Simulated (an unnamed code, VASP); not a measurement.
**TiTe2 in VASP and in the unnamed code**

```
Ti Te
1.0
     3.78809    0.00000    0.00000
    -1.89404    3.28058    0.00000
     0.00000    0.00000   31.03482
Ti Te
1 2
Direct
  0.00000 0.00000 0.29000
  0.33333 0.66667 0.34503
  0.66667 0.33333 0.23496
```

Alike in both runs: task single point; functional r2SCAN; k mesh 12 × 12 × 1; occupations fermi-dirac, width 0.02 eV; no spin polarisation.

```csv
,VASP,unnamed code
version,VASP 6.6.1,unnamed code
potentials or method,"VASP PAW PBE potentials, release 64 (Ti_sv, Te)","plane waves, PAW"
plane-wave cutoff (eV),520,500
valence electrons in the cell,24,44
```

The unnamed code gave:

```
rms of the force components (eV/Å) : 0.000
```

Task: Which values does VASP return?

Result: rms of the force components (eV/Å): 0.009.

VASP's potentials were made for PBE, not for r2SCAN. Atom by atom the forces differ by 0.009 eV/Å (rms over components). The functional is the same, so the differences come from potentials, cutoffs and numerics. VASP's potentials hold 24 valence electrons a cell and the unnamed code's 44, so a difference there can come from the potentials and not from the codes.

Spin-orbit coupling is off throughout.

Time and hardware:

- unnamed code: 22 s of wall time on 2 threads of an Arm Neoverse V1, started by `dft run input.yaml --threads 2 --pin off --max-ram 2764MiB --backend cpu --events-out ev --progress --plain --runs-dir out`.

Each run was timed once on a host shared with other jobs, which can slow it. A time includes anything else that the run computed. The unnamed code was a development build. These times show the scale of the cost.
